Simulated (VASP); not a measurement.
Wanted: the native input for a VASP 6.6.1 run.

```
Task                   : single point
Functional             : PBE
Potentials or basis    : VASP PAW PBE potentials, release 64 (Ga_d, As)
Cutoff                 : 520 eV
k mesh                 : 12 × 12 × 12
Occupations            : gaussian, width 0.1 eV
Spin                   : no spin polarisation
Dipole correction      : no
Further INCAR settings : ALGO = Normal; EDIFF = 1e-06; NBANDS = 34
```

The structure of Ga2As5 lies in POSCAR:

```
Ga2As5
1.0
    1.9232260967      1.1103751047     11.6533136139
   -1.9232260967      1.1103751047     11.6533136139
    0.0000000000     -2.2207502093     11.6533136139
Ga As
2 5
Direct
    0.7072654564      0.7072654564      0.7072654564
    0.2927345436      0.2927345436      0.2927345436
    0.4314938545      0.4314938545      0.4314938545
    0.5685061455      0.5685061455      0.5685061455
    0.0000000000      0.0000000000      0.0000000000
    0.1358768067      0.1358768067      0.1358768067
    0.8641231933      0.8641231933      0.8641231933
```

One way to write it, as run:

INCAR

```
PREC = Accurate
ENCUT = 520
EDIFF = 1E-6
ISMEAR = 0
SIGMA = 0.1
LREAL = False
LASPH = True
NELM = 100
ALGO = Normal
ISIF = 2
LWAVE = False
LCHARG = False
GGA = PE
NBANDS = 34
```

KPOINTS

```
regular mesh
0
Gamma
  12 12 12
```

Potentials or basis: VASP PAW PBE potentials, release 64 (Ga_d, As).

Launch:

```console
$ cat potpaw_PBE.64/Ga_d/POTCAR potpaw_PBE.64/As/POTCAR > POTCAR
$ mpirun -np 1 vasp_std > vasp.out
```

Results of the run:

```
Pressure               : 0.2 GPa
Largest force          : 0.036 eV/Å
Band gap on the k mesh : zero (an odd number of electrons rules out a gap without spin polarisation)
```

Caveat: an odd number of electrons without spin polarisation forces a metal; a magnetic or distorted state may lie lower.

It took 84 min on 1 thread of Intel(R) Xeon(R) 6975P-C (Granite Rapids), with other jobs on the host, peak memory 1.8 GiB.
